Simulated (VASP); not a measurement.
# C (Fd-3m) in VASP: a series of runs

Runs on C. Level: LDA. Tasks: single point, relaxation of cell and atoms.

Program: VASP 6.6.1. These are calculated values, not measurements. Logs are shortened: lines on timing, memory, paths and dates and some standing lists are left out, and cuts for length are marked.

**1. The cell of the first run**

Symmetry: Fd-3m, No. 227, cubic system. The conventional cell has a = 3.532 Å, b = 3.532 Å, c = 3.532 Å, α = 90.00°, β = 90.00°, γ = 90.00°. C (site symmetry -43m) has 4 C at 1.53 Å within 2.0 Å.

**2. Single point, LDA**

File INCAR:

```
PREC = Accurate ; ENCUT = 600
EDIFF = 1E-6 ; ISMEAR = 0
SIGMA = 0.1 ; LREAL = F
LASPH = T ; NELM = 120
ALGO = Normal ; ISIF = 2
LWAVE = F ; LCHARG = T
LELF = T ; LVHAR = T
NBANDS = 11 ; GGA_COMPAT = F
```

File KPOINTS:

```
Automatic mesh
0
Gamma
  10 10 10
```

File POSCAR:

```
C
1.0
    0.0000000000      1.7660493903      1.7660493903
    1.7660493903      0.0000000000      1.7660493903
    1.7660493903      1.7660493903      0.0000000000
C
2
Direct
    0.5000000000      0.5000000000      0.5000000000
    0.7500000000      0.7500000000      0.7500000000
```

Potentials or basis: VASP PAW LDA potentials, release 64 (C).

On the command line:

```
> cat potpaw_LDA.64/C/POTCAR > POTCAR
> mpirun -np 1 vasp_std > vasp.out
```

OUTCAR:

```text
PREC = Accurate
   ENCUT = 600
   EDIFF = 1E-6
   ISMEAR = 0
   LREAL = F
   LASPH = T
   NELM = 120
   ISIF = 2

 ion  position               nearest neighbor table
   1  0.500  0.500  0.500-   2 1.53   2 1.53   2 1.53   2 1.53
   2  0.750  0.750  0.750-   1 1.53   1 1.53   1 1.53   1 1.53

  LATTYP: Found a face centered cubic cell.
 ALAT       =     3.5320987806

  Lattice vectors:

 A1 = (   0.0000000000,   1.7660493903,   1.7660493903)
 A2 = (   1.7660493903,   0.0000000000,   1.7660493903)
 A3 = (   1.7660493903,   1.7660493903,   0.0000000000)

Analysis of symmetry for initial positions (statically):
=====================================================================
 Subroutine PRICEL returns:
 Original cell was already a primitive cell.

 Routine SETGRP: Setting up the symmetry group for a
 face centered cubic supercell.

 Subroutine GETGRP returns: Found 48 space group operations
 (whereof 24 operations were pure point group operations)
 out of a pool of 48 trial point group operations.

The static configuration has the point symmetry T_d .
 The point group associated with its full space group is O_h .

Analysis of symmetry for dynamics (positions and initial velocities):
=====================================================================
 Subroutine PRICEL returns:
 Original cell was already a primitive cell.

 Routine SETGRP: Setting up the symmetry group for a
 face centered cubic supercell.

 Subroutine GETGRP returns: Found 48 space group operations
 (whereof 24 operations were pure point group operations)
 out of a pool of 48 trial point group operations.

The dynamic configuration has the point symmetry T_d .
 The point group associated with its full space group is O_h .

 Subroutine INISYM returns: Found 48 space group operations
 (whereof 24 operations are pure point group operations),
 and found     1 'primitive' translations

----------------------------------------------------------------------------------------

                                     Primitive cell

  volume of cell :      11.0164

  direct lattice vectors                    reciprocal lattice vectors
     0.000000000  1.766049390  1.766049390    -0.283117790  0.283117790  0.283117790
     1.766049390  0.000000000  1.766049390     0.283117790 -0.283117790  0.283117790
     1.766049390  1.766049390  0.000000000     0.283117790  0.283117790 -0.283117790

  length of vectors
     2.497571000  2.497571000  2.497571000     0.490374396  0.490374396  0.490374396

  position of ions in fractional coordinates (direct lattice)
     0.500000000  0.500000000  0.500000000
     0.750000000  0.750000000  0.750000000

  ion indices of the primitive-cell ions
   primitive index   ion index
                 1           1
                 2           2

----------------------------------------------------------------------------------------

 KPOINTS: Automatic mesh

Automatic generation of k-mesh.
 Grid dimensions read from file:
 generate k-points for:   10   10   10

 Generating k-lattice:

  Cartesian coordinates                     Fractional coordinates (reciprocal lattice)
    -0.028311779  0.028311779  0.028311779     0.100000000  0.000000000  0.000000000
     0.028311779 -0.028311779  0.028311779     0.000000000  0.100000000  0.000000000
     0.028311779  0.028311779 -0.028311779     0.000000000  0.000000000  0.100000000

  Length of vectors
     0.049037440  0.049037440  0.049037440

  Shift w.r.t. Gamma in fractional coordinates (k-lattice)
     0.000000000  0.000000000  0.000000000

 Subroutine IBZKPT returns following result:
 ===========================================

 Found     47 irreducible k-points:

 Following reciprocal coordinates:
            Coordinates               Weight
  0.000000  0.000000  0.000000      1.000000
  0.100000  0.000000  0.000000      8.000000
  0.200000  0.000000  0.000000      8.000000
  0.300000  0.000000  0.000000      8.000000
  0.400000  0.000000  0.000000      8.000000
  0.500000  0.000000  0.000000      4.000000
[... 16 lines left out ...]
  0.300000  0.300000  0.000000      6.000000
  0.400000  0.300000  0.000000     24.000000
 [... further k-points ...]
   k-points           NKPTS =     47   k-points in BZ     NKDIM =     47   number of bands    NBANDS=     11
   number of dos      NEDOS =    301   number of ions     NIONS =      2
   total plane-waves  NPLWV =   8000
   dimension x,y,z NGX =    20 NGY =   20 NGZ =   20
   dimension x,y,z NGXF=    40 NGYF=   40 NGZF=   40
   ions per type =               2
   NGX,Y,Z   is equivalent  to a cutoff of  13.31, 13.31, 13.31 a.u.
   NGXF,Y,Z  is equivalent  to a cutoff of  26.63, 26.63, 26.63 a.u.
 SYSTEM =  unknown system
   PREC   = accura    normal or accurate (medium, high low for compatibility)
   ISTART =      0    job   : 0-new  1-cont  2-samecut
   ICHARG =      2    charge: 1-file 2-atom 10-const
   ISPIN  =      1    spin polarized calculation?
   LNONCOLLINEAR =      F non collinear calculations
   LSORBIT =      F    spin-orbit coupling
   LASPH  =      T    aspherical Exc in radial PAW
   ENCUT  =  600.0 eV  44.10 Ry    6.64 a.u.   4.99  4.99  4.99*2*pi/ulx,y,z
   NELM   =    120;   NELMIN=  2; NELMDL= -5     # of ELM steps
   EDIFF  = 0.1E-05   stopping-criterion for ELM
   LREAL  =      F    real-space projection
   EDIFFG = 0.1E-04   stopping-criterion for IOM
   NSW    =      0    number of steps for IOM
   IBRION =     -1    ionic relax: 0-MD 1-quasi-New 2-CG
   NFREE  =      0    steps in history (QN), initial steepest desc. (CG)
   ISIF   =      2    stress and relaxation
   ISYM   =      2    0-nonsym 1-usesym 2-fastsym
   POTIM  = 0.5000    time-step for ionic-motion
   TEBEG  =    0.0;   TEEND  =   0.0 temperature during run
   PSTRESS=    0.0 pullay stress
   NELECT =       8.0000    total number of electrons
   NUPDOWN=      -1.0000    fix difference up-down
   EMIN   =  10.00;   EMAX   =-10.00  energy-range for DOS
   EFERMI =   0.00;   METHOD = LEGACY
   ISMEAR =     0;   SIGMA  =   0.10  broadening in eV -4-tet -1-fermi 0-gaus
   EFERMI_NEDOS =   21; number of points for ismear=-14 and -15
   IALGO  =     38    algorithm
   IMIX   =      4    mixing-type and parameters
     AMIX     =   0.40;   BMIX     =  1.00
     AMIX_MAG =   1.60;   BMIX_MAG =  1.00
  volume/ion in A,a.u.               =       5.51        37.17
  Fermi-wavevector in a.u.,A,eV,Ry     =   1.471495  2.780721 29.460642  2.165296
  Thomas-Fermi vector in A             =   2.586624
   LORBIT       =      0    0 simple, 1 ext, 2 COOP (PROOUT), +10 PAW based schemes
   GGA     = CA    functional components
   LHFCALC =     F    Hartree Fock is set to
   AEXX    =    0.0000 exact exchange contribution
   IVDW    =     0    specifies the selected vdW correction
   LEPSILON=     F    determine dielectric tensor
   LRPA    =     F    only Hartree local field effects (RPA)
 non-spin polarized calculation
 Gauss-broadening in eV      SIGMA  =   0.10
  energy-cutoff  :      600.00
  volume of cell :       11.02
 maximum number of plane-waves:       377
   NGX =  9   NGY =  9   NGZ =  9

 number of electron       7.9999998 magnetization

 Free energy of the ion-electron system (eV)
  ---------------------------------------------------
  ext. energy  EPLUGINS =         0.00000000
  ---------------------------------------------------
  free energy    TOTEN  =       -20.25196549 eV

  energy without entropy =      -20.25196549  energy(sigma->0) =      -20.25196549

 E-fermi :  10.7408     XC(G=0): -13.6417

 val. band max:       10.1550781548   @ k =   0.0000   0.0000   0.0000
 cond. band min:      14.3582799232   @ k =   0.4000   0.4000   0.0000
 fundamental gap:      4.2032017685
 Fermi energy:        10.7407736665

 k-point     1 :       0.0000    0.0000    0.0000
  band No.  band energies     occupation
      1     -11.5568      2.00000
      2      10.1551      2.00000
      3      10.1551      2.00000
      4      10.1551      2.00000
      5      15.7804      0.00000
      6      15.7804      0.00000
      7      15.7804      0.00000
      8      24.3856      0.00000
      9      29.5479      0.00000
     10      37.1165      0.00000
     11      37.1165      0.00000

 k-point     2 :       0.1000    0.0000    0.0000
  band No.  band energies     occupation
      1     -11.2750      2.00000
      2       8.4591      2.00000
      3       9.6953      2.00000
      4       9.6953      2.00000
      5      16.3824      0.00000
      6      16.3824      0.00000
      7      16.7782      0.00000
      8      24.5406      0.00000
      9      29.9809      0.00000
     10      34.3744      0.00000
     11      34.3744      0.00000

 k-point     3 :       0.2000    0.0000    0.0000
  band No.  band energies     occupation
      1     -10.4335      2.00000
      2       5.2154      2.00000
      3       8.7971      2.00000
      4       8.7971      2.00000
      5      17.5343      0.00000
      6      17.5343      0.00000
      7      18.1280      0.00000
      8      24.9615      0.00000
      9      30.7308      0.00000
     10      32.8163      0.00000
     11      32.8163      0.00000
[... 267 lines left out ...]
 k-point    23 :       0.3000    0.3000    0.0000
  band No.  band energies     occupation
      1      -8.2213      2.00000
      2       4.1447      2.00000
      3       5.1330      2.00000
      4       5.1330      2.00000
      5      14.4359      0.00000
      6      18.8831      0.00000
      7      23.4415      0.00000
      8      23.4415      0.00000
      9      31.4949      0.00000
     10      33.0601      0.00000
     11      41.4122      0.00000

 k-point    24 :       0.4000    0.3000    0.0000
  band No.  band energies     occupation
      1      -6.8739      2.00000
      2       2.1294      2.00000
      3       4.0184      2.00000
      4       4.6512      2.00000
      5      14.9941      0.00000
      6      18.2022      0.00000
      7      24.4422      0.00000
      8      24.5492      0.00000
      9      32.3011      0.00000
     10      33.1376      0.00000
     11      41.2922      0.00000

 [... further k-points ...]

------------------------ aborting loop because EDIFF is reached ----------------------------------------

  FORCE on cell =-STRESS in cart. coord.  units (eV):
  Direction    XX          YY          ZZ          XY          YZ          ZX
  --------------------------------------------------------------------------------------
  -------------------------------------------------------------------------------------
  Total        0.0476353      0.0476353      0.0476353      0.0000000      0.0000000      0.0000000
  in kB        6.9278831      6.9278831      6.9278831      0.0000000      0.0000000      0.0000000
  external PRESSURE =       6.9278831 kB  Pullay stress =       0.0000000 kB

 VOLUME and BASIS-vectors are now :
 -----------------------------------------------------------------------------
  energy-cutoff  :      600.00
  volume of cell :       11.02
      direct lattice vectors                 reciprocal lattice vectors
     0.000000000  1.766049390  1.766049390    -0.283117790  0.283117790  0.283117790
     1.766049390  0.000000000  1.766049390     0.283117790 -0.283117790  0.283117790
     1.766049390  1.766049390  0.000000000     0.283117790  0.283117790 -0.283117790

 POSITION                                       TOTAL-FORCE (eV/Angst)
 -----------------------------------------------------------------------------------
      1.76605      1.76605      1.76605         0.000000      0.000000      0.000000
      2.64907      2.64907      2.64907        -0.000000     -0.000000     -0.000000
 -----------------------------------------------------------------------------------
    total drift:                                0.000000     -0.000000      0.000000

  FREE ENERGIE OF THE ION-ELECTRON SYSTEM (eV)
  ---------------------------------------------------
  free  energy   TOTEN  =       -20.2519654910 eV

  energy  without entropy=      -20.2519654910  energy(sigma->0) =      -20.25196549
```

Wall time 5.8 s (1 thread of Intel Xeon (Emerald Rapids), shared host); peak memory 0.11 GiB.

Results:

```
Free energy            : -20.2520 eV
Pressure               : 0.7 GPa
Band gap on the k mesh : 4.20 eV (least direct gap 5.63 eV)
```

(Continued in part 2 of 2.)
